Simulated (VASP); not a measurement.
# GaN (Cc) in VASP: notebook

Runs on GaN. Level: LDA. Tasks: single point.

Everything below comes from runs of VASP 6.6.1. Logs are shortened: lines on timing, memory, paths and dates and some standing lists are left out, and cuts for length are marked.

## (1) The cell of the first run

Symmetry: Cc, No. 9, monoclinic system. Conventional cell: a = 3.180 Å, b = 5.508 Å, c = 5.166 Å, α = 90.00°, β = 90.00°, γ = 90.00°. Within 2.2 Å of Ga (site symmetry 1) lie 3 N at 1.65 to 1.98 Å. N (site symmetry 1) has 3 Ga at 1.65 to 1.98 Å within 2.2 Å.

## (2) Single point, LDA (all Ga atoms moved +0.375 Å, as atom 1 along Cartesian [1 0 0])

Input file INCAR:

```
ALGO     = Normal         # electronic algorithm
EDIFF    = 1E-6           # SCF threshold, eV
ENCUT    = 520            # plane-wave cutoff, eV
ISIF     = 2              # what is computed and relaxed
ISMEAR   = 0              # smearing method
LASPH    = True           # aspherical terms in the spheres
LCHARG   = True           # write CHGCAR
LELF     = True           # ELF
LREAL    = False          # projectors in reciprocal space
LVHAR    = True         
LWAVE    = False          # write WAVECAR
NBANDS   = 26             # bands
NELM     = 100            # most SCF steps
PREC     = Accurate       # precision mode
SIGMA    = 0.05           # smearing width, eV
```

Input file KPOINTS:

```
k-points
0
Gamma
  12 12 6
```

Input file POSCAR:

```
GaN
1.0
    3.1799996605      0.0000000000      0.0000000000
   -1.5899998303      2.7539604900      0.0000000000
    0.0000000000      0.0000000000      5.1660000000
Ga N
2 2
Direct
    0.4512578742      0.6666666667      0.0000000000
    0.7845912076      0.3333333333      0.5000000000
    0.3333333333      0.6666666667      0.3750000000
    0.6666666667      0.3333333333      0.8750000000
```

Potentials or basis: VASP PAW LDA potentials, release 64 (Ga_d, N).

Command:

```
$ cat potpaw_LDA.64/Ga_d/POTCAR potpaw_LDA.64/N/POTCAR > POTCAR
$ mpirun -np 1 vasp_std > vasp.out
```

OUTCAR:

```text
EDIFF = 1E-6
   ENCUT = 520
   ISIF = 2
   ISMEAR = 0
   LASPH = True
   LREAL = False
   NELM = 100
   PREC = Accurate

 ion  position               nearest neighbor table
   1  0.451  0.667  0.000-   4 1.65   3 1.97   4 1.98   4 2.26
   2  0.785  0.333  0.500-   3 1.65   4 1.97   3 1.98   3 2.26
   3  0.333  0.667  0.375-   2 1.65   1 1.97   2 1.98   2 2.26
   4  0.667  0.333  0.875-   1 1.65   2 1.97   1 1.98   1 2.26

  LATTYP: Found a hexagonal cell.
 ALAT       =     3.1799996605
 C/A-ratio  =     1.6245284753

  Lattice vectors:

 A1 = (   3.1799996605,   0.0000000000,   0.0000000000)
 A2 = (  -1.5899998303,   2.7539604900,   0.0000000000)
 A3 = (   0.0000000000,   0.0000000000,   5.1660000000)

Analysis of symmetry for initial positions (statically):
=====================================================================
 Subroutine PRICEL returns:
 Original cell was already a primitive cell.

 Routine SETGRP: Setting up the symmetry group for a
 hexagonal supercell.

 Subroutine GETGRP returns: Found  2 space group operations
 (whereof  1 operations were pure point group operations)
 out of a pool of 24 trial point group operations.

The static configuration has the point symmetry C_1 .
 The point group associated with its full space group is C_1h.

Analysis of symmetry for dynamics (positions and initial velocities):
=====================================================================
 Subroutine PRICEL returns:
 Original cell was already a primitive cell.

 Routine SETGRP: Setting up the symmetry group for a
 hexagonal supercell.

 Subroutine GETGRP returns: Found  2 space group operations
 (whereof  1 operations were pure point group operations)
 out of a pool of 24 trial point group operations.

The dynamic configuration has the point symmetry C_1 .
 The point group associated with its full space group is C_1h.

 Subroutine INISYM returns: Found  2 space group operations
 (whereof  1 operations are pure point group operations),
 and found     1 'primitive' translations

----------------------------------------------------------------------------------------

                                     Primitive cell

  volume of cell :      45.2417

  direct lattice vectors                    reciprocal lattice vectors
     3.179999661  0.000000000  0.000000000     0.314465442  0.181556708  0.000000000
    -1.589999830  2.753960490  0.000000000     0.000000000  0.363113416  0.000000000
     0.000000000  0.000000000  5.166000000     0.000000000  0.000000000  0.193573364

  length of vectors
     3.179999661  3.179999661  5.166000000     0.363113416  0.363113416  0.193573364

  position of ions in fractional coordinates (direct lattice)
     0.451257874  0.666666667  0.000000000
     0.784591208  0.333333333  0.500000000
     0.333333333  0.666666667  0.375000000
     0.666666667  0.333333333  0.875000000

  ion indices of the primitive-cell ions
   primitive index   ion index
                 1           1
                 2           2
                 3           3
                 4           4

----------------------------------------------------------------------------------------

 KPOINTS: k-points

Automatic generation of k-mesh.
 Grid dimensions read from file:
 generate k-points for:   12   12    6

 Generating k-lattice:

  Cartesian coordinates                     Fractional coordinates (reciprocal lattice)
     0.026205454  0.015129726  0.000000000     0.083333333  0.000000000  0.000000000
     0.000000000  0.030259451  0.000000000     0.000000000  0.083333333  0.000000000
     0.000000000  0.000000000  0.032262227     0.000000000  0.000000000  0.166666667

  Length of vectors
     0.030259451  0.030259451  0.032262227

  Shift w.r.t. Gamma in fractional coordinates (k-lattice)
     0.000000000  0.000000000  0.000000000

 Subroutine IBZKPT returns following result:
 ===========================================

 Found    242 irreducible k-points:

 Following reciprocal coordinates:
            Coordinates               Weight
  0.000000  0.000000  0.000000      1.000000
  0.083333  0.000000  0.000000      4.000000
  0.000000  0.083333  0.000000      2.000000
  0.166667  0.000000  0.000000      4.000000
  0.000000  0.166667  0.000000      2.000000
  0.250000  0.000000  0.000000      4.000000
[... 16 lines left out ...]
 -0.083333  0.416667  0.000000      4.000000
 -0.416667  0.333333  0.000000      4.000000
 [... further k-points ...]
   k-points           NKPTS =    242   k-points in BZ     NKDIM =    242   number of bands    NBANDS=     26
   number of dos      NEDOS =    301   number of ions     NIONS =      4
   total plane-waves  NPLWV =  23040
   dimension x,y,z NGX =    24 NGY =   24 NGZ =   40
   dimension x,y,z NGXF=    48 NGYF=   48 NGZF=   80
   ions per type =               2   2
   NGX,Y,Z   is equivalent  to a cutoff of  12.55, 12.55, 12.87 a.u.
   NGXF,Y,Z  is equivalent  to a cutoff of  25.09, 25.09, 25.74 a.u.
 SYSTEM =  unknown system
   PREC   = accura    normal or accurate (medium, high low for compatibility)
   ISTART =      0    job   : 0-new  1-cont  2-samecut
   ICHARG =      2    charge: 1-file 2-atom 10-const
   ISPIN  =      1    spin polarized calculation?
   LNONCOLLINEAR =      F non collinear calculations
   LSORBIT =      F    spin-orbit coupling
   LASPH  =      T    aspherical Exc in radial PAW
   ENCUT  =  520.0 eV  38.22 Ry    6.18 a.u.   5.91  5.91  9.61*2*pi/ulx,y,z
   NELM   =    100;   NELMIN=  2; NELMDL= -5     # of ELM steps
   EDIFF  = 0.1E-05   stopping-criterion for ELM
   LREAL  =      F    real-space projection
   EDIFFG = 0.1E-04   stopping-criterion for IOM
   NSW    =      0    number of steps for IOM
   IBRION =     -1    ionic relax: 0-MD 1-quasi-New 2-CG
   NFREE  =      0    steps in history (QN), initial steepest desc. (CG)
   ISIF   =      2    stress and relaxation
   ISYM   =      2    0-nonsym 1-usesym 2-fastsym
   POTIM  = 0.5000    time-step for ionic-motion
   TEBEG  =    0.0;   TEEND  =   0.0 temperature during run
   PSTRESS=    0.0 pullay stress
   NELECT =      36.0000    total number of electrons
   NUPDOWN=      -1.0000    fix difference up-down
   EMIN   =  10.00;   EMAX   =-10.00  energy-range for DOS
   EFERMI =   0.00;   METHOD = LEGACY
   ISMEAR =     0;   SIGMA  =   0.05  broadening in eV -4-tet -1-fermi 0-gaus
   EFERMI_NEDOS =   21; number of points for ismear=-14 and -15
   IALGO  =     38    algorithm
   IMIX   =      4    mixing-type and parameters
     AMIX     =   0.40;   BMIX     =  1.00
     AMIX_MAG =   1.60;   BMIX_MAG =  1.00
  volume/ion in A,a.u.               =      11.31        76.33
  Fermi-wavevector in a.u.,A,eV,Ry     =   1.517036  2.866783 31.312431  2.301399
  Thomas-Fermi vector in A             =   2.626346
   LORBIT       =      0    0 simple, 1 ext, 2 COOP (PROOUT), +10 PAW based schemes
   GGA     = CA    functional components
   LHFCALC =     F    Hartree Fock is set to
   AEXX    =    0.0000 exact exchange contribution
   IVDW    =     0    specifies the selected vdW correction
   LEPSILON=     F    determine dielectric tensor
   LRPA    =     F    only Hartree local field effects (RPA)
 non-spin polarized calculation
 Gauss-broadening in eV      SIGMA  =   0.05
  energy-cutoff  :      520.00
  volume of cell :       45.24
 maximum number of plane-waves:      1236
   NGX = 11   NGY = 11   NGZ = 19

 number of electron      35.9999998 magnetization

 Free energy of the ion-electron system (eV)
  ---------------------------------------------------
  ext. energy  EPLUGINS =         0.00000000
  ---------------------------------------------------
  free energy    TOTEN  =       -25.95093338 eV

  energy without entropy =      -25.95093338  energy(sigma->0) =      -25.95093338

 E-fermi :   5.7855     XC(G=0): -12.1623

 val. band max:        5.4931278298   @ k =   0.0000   0.0000   0.0000
 cond. band min:       7.1790913926   @ k =   0.0000   0.0000   0.0000
 fundamental gap:      1.6859635628
 Fermi energy:         5.7855193165

 k-point     1 :       0.0000    0.0000    0.0000
  band No.  band energies     occupation
      1     -11.2660      2.00000
      2     -10.3675      2.00000
      3      -8.6580      2.00000
      4      -8.6222      2.00000
      5      -8.5393      2.00000
      6      -8.5357      2.00000
[... 18 lines left out ...]
     25      17.8472      0.00000
     26      18.1635      0.00000

 k-point     2 :       0.0833    0.0000    0.0000
  band No.  band energies     occupation
      1     -11.2047      2.00000
      2     -10.3508      2.00000
      3      -8.6553      2.00000
      4      -8.6115      2.00000
      5      -8.5417      2.00000
      6      -8.5141      2.00000
[... 18 lines left out ...]
     25      17.4051      0.00000
     26      18.0630      0.00000

 k-point     3 :       0.0000    0.0833    0.0000
  band No.  band energies     occupation
      1     -11.2010      2.00000
      2     -10.3403      2.00000
      3      -8.6644      2.00000
      4      -8.6119      2.00000
      5      -8.5512      2.00000
      6      -8.5084      2.00000
[... 18 lines left out ...]
     25      17.5401      0.00000
     26      18.2972      0.00000

 k-point     4 :       0.1667    0.0000    0.0000
  band No.  band energies     occupation
      1     -11.0386      2.00000
      2     -10.3092      2.00000
      3      -8.6404      2.00000
      4      -8.5858      2.00000
      5      -8.5305      2.00000
      6      -8.4726      2.00000
[... 18 lines left out ...]
     25      16.8960      0.00000
     26      18.0697      0.00000

 k-point     5 :       0.0000    0.1667    0.0000
  band No.  band energies     occupation
      1     -11.0232      2.00000
      2     -10.2695      2.00000
      3      -8.6634      2.00000
      4      -8.6059      2.00000
      5      -8.5331      2.00000
      6      -8.4781      2.00000
[... 18 lines left out ...]
     25      17.4529      0.00000
     26      17.8164      0.00000

 k-point     6 :       0.2500    0.0000    0.0000
  band No.  band energies     occupation
      1     -10.8189      2.00000
      2     -10.2620      2.00000
      3      -8.6136      2.00000
      4      -8.5547      2.00000
      5      -8.5048      2.00000
      6      -8.4360      2.00000
[... 427 lines left out ...]
 k-point    21 :      -0.3333    0.2500    0.0000
  band No.  band energies     occupation
      1     -10.6850      2.00000
      2     -10.2579      2.00000
      3      -8.5993      2.00000
      4      -8.5288      2.00000
      5      -8.4828      2.00000
      6      -8.4519      2.00000
[... 18 lines left out ...]
     25      16.3867      0.00000
     26      18.3404      0.00000

 k-point    22 :       0.3333    0.0833    0.0000
  band No.  band energies     occupation
      1     -10.5160      2.00000
      2     -10.1918      2.00000
      3      -8.6059      2.00000
      4      -8.5193      2.00000
      5      -8.4686      2.00000
      6      -8.4250      2.00000
[... 18 lines left out ...]
     25      16.6832      0.00000
     26      18.7310      0.00000

 k-point    23 :      -0.0833    0.4167    0.0000
  band No.  band energies     occupation
      1     -10.4619      2.00000
      2     -10.0789      2.00000
      3      -8.6159      2.00000
      4      -8.5606      2.00000
      5      -8.5166      2.00000
      6      -8.4345      2.00000
[... 18 lines left out ...]
     25      16.5980      0.00000
     26      18.9905      0.00000

 k-point    24 :      -0.4167    0.3333    0.0000
  band No.  band energies     occupation
      1     -10.5139      2.00000
      2     -10.2303      2.00000
      3      -8.5910      2.00000
      4      -8.5123      2.00000
      5      -8.4719      2.00000
      6      -8.4282      2.00000
[... 18 lines left out ...]
     25      16.5783      0.00000
     26      18.6079      0.00000

 [... further k-points ...]
[... 5 lines left out ...]
  --------------------------------------------------------------------------------------
  -------------------------------------------------------------------------------------
  Total        6.9412185      2.9100639      0.5623021     -0.0000000      0.0000000     -5.2348690
  in kB      245.8142850    103.0561538     19.9132039     -0.0000000      0.0000000   -185.3861224
  external PRESSURE =     122.9278809 kB  Pullay stress =       0.0000000 kB

 VOLUME and BASIS-vectors are now :
 -----------------------------------------------------------------------------
  energy-cutoff  :      520.00
  volume of cell :       45.24
      direct lattice vectors                 reciprocal lattice vectors
     3.179999661  0.000000000  0.000000000     0.314465442  0.181556708  0.000000000
    -1.589999830  2.753960490  0.000000000     0.000000000  0.363113416  0.000000000
     0.000000000  0.000000000  5.166000000     0.000000000  0.000000000  0.193573364

 POSITION                                       TOTAL-FORCE (eV/Angst)
 -----------------------------------------------------------------------------------
      0.37500      1.83597      0.00000        -5.726470      3.311181      2.284231
      1.96500      0.91799      2.58300        -5.726470     -3.311181      2.284231
     -0.00000      1.83597      1.93725         5.726470      3.460317     -2.284231
      1.59000      0.91799      4.52025         5.726470     -3.460317     -2.284231
 -----------------------------------------------------------------------------------
    total drift:                               -0.000279     -0.000002      0.000053

  FREE ENERGIE OF THE ION-ELECTRON SYSTEM (eV)
  ---------------------------------------------------
  free  energy   TOTEN  =       -25.9509333751 eV

  energy  without entropy=      -25.9509333751  energy(sigma->0) =      -25.95093338
```

Run time: 2.6 min. Hardware: 1 thread of Intel Xeon Platinum 8259CL at 2.50GHz (Skylake/Cascade Lake), shared host; peak memory 0.32 GiB.

Results:

| Property | Result |
| --- | --- |
| Free energy | -25.9509 eV |
| Pressure | 12.3 GPa |
| Largest force | 7.070 eV/Å |
| Band gap on the k mesh | 1.69 eV, direct |

Forces on the atoms (eV/Å):
```
Ga  -5.726  3.311  2.284
Ga  -5.726 -3.311  2.284
N    5.726  3.460 -2.284
N    5.726 -3.460 -2.284
```

Stress tensor (GPa, compression positive):
```
 24.58   0.00 -18.54
  0.00  10.31   0.00
-18.54   0.00   1.99
```

Levels at points of the mesh, in eV from the valence-band top:
```csv
k point,band 15,band 16,band 17,band 18,band 19,band 20,band 21,band 22
"(0.00, 0.00, 0.00)",-1.63,-0.36,-0.11,0.00,1.69,3.71,8.38,9.21
"(0.50, 0.00, 0.00)",-4.44,-3.09,-2.68,-1.17,4.12,5.21,5.48,7.87
"(0.00, 0.50, 0.00)",-4.77,-2.89,-2.31,-0.79,3.74,4.56,5.33,7.93
"(0.00, 0.00, 0.50)",-1.59,-1.59,-0.19,-0.19,3.94,3.94,7.62,7.62
"(0.50, 0.00, 0.50)",-2.86,-2.56,-1.81,-1.69,3.48,4.21,6.51,7.67
"(0.00, 0.50, 0.50)",-2.94,-2.94,-1.32,-1.32,3.65,3.65,6.76,6.76
```

Caveat: the cell differs from its parent crystal (all Ga atoms moved +0.375 Å, as atom 1 along Cartesian [1 0 0]); forces of over 1 eV/Å act on the atoms, so gaps and moduli don't describe the material at rest.

## (3) Single point, LDA (all Ga atoms moved -0.250 Å, as atom 1 along Cartesian [1 0 0])

Input file INCAR:

```
PREC = Accurate ; ENCUT = 520
EDIFF = 1E-7 ; ISMEAR = 0
SIGMA = 0.05 ; LREAL = F
LASPH = T ; NELM = 100
ALGO = Normal ; ISIF = 2
LWAVE = F ; LCHARG = F
NBANDS = 26
```

Input file KPOINTS:

```
Automatic mesh
0
Gamma
  12 12 6
```

POSCAR: that of step 2 with these lines changed.

```diff
@@ -8,4 +8,4 @@
 Direct
-    0.4512578742      0.6666666667      0.0000000000
-    0.7845912076      0.3333333333      0.5000000000
+    0.2547169727      0.6666666667      0.0000000000
+    0.5880503061      0.3333333333      0.5000000000
     0.3333333333      0.6666666667      0.3750000000
```

Potentials or basis: VASP PAW LDA potentials, release 64 (Ga_d, N).

Command:

```
$ cat potpaw_LDA.64/Ga_d/POTCAR potpaw_LDA.64/N/POTCAR > POTCAR
$ mpirun -np 1 vasp_std > vasp.out
```

Run time: 3.2 min. Hardware: 1 thread of Intel Xeon Platinum 8259CL at 2.50GHz (Skylake/Cascade Lake), shared host; peak memory 0.32 GiB.

Results (log left out):

* Free energy: -27.0834 eV
* Pressure: 3.3 GPa
* Largest force: 3.833 eV/Å
* Band gap on the k mesh: 1.73 eV, direct

Forces on the atoms (eV/Å):
```
Ga   3.428  1.392  0.890
Ga   3.428 -1.392  0.890
N   -3.428  1.465 -0.890
N   -3.428 -1.465 -0.890
```

Stress tensor (GPa, compression positive):
```
 9.08  0.00 10.63
 0.00  1.41  0.00
10.63  0.00 -0.74
```

Levels at points of the mesh, in eV from the valence-band top:
| k point | band 16 | band 17 | band 18 | band 19 | band 20 | band 21 |
| --- | --- | --- | --- | --- | --- | --- |
| (0.00, 0.00, 0.00) | -0.40 | -0.12 | 0.00 | 1.73 | 3.85 | 8.67 |
| (0.50, 0.00, 0.00) | -3.04 | -2.63 | -1.19 | 4.40 | 5.32 | 5.58 |
| (0.00, 0.50, 0.00) | -2.74 | -2.66 | -0.96 | 4.21 | 4.93 | 5.53 |
| (0.00, 0.00, 0.50) | -1.37 | -0.28 | -0.28 | 3.99 | 3.99 | 7.86 |
| (0.50, 0.00, 0.50) | -2.43 | -1.93 | -1.82 | 3.72 | 4.24 | 6.87 |
| (0.00, 0.50, 0.50) | -2.74 | -1.58 | -1.58 | 3.88 | 3.88 | 7.08 |

Caveat: the cell differs from its parent crystal (all Ga atoms moved -0.250 Å, as atom 1 along Cartesian [1 0 0]); forces of over 1 eV/Å act on the atoms, so gaps and moduli don't describe the material at rest.
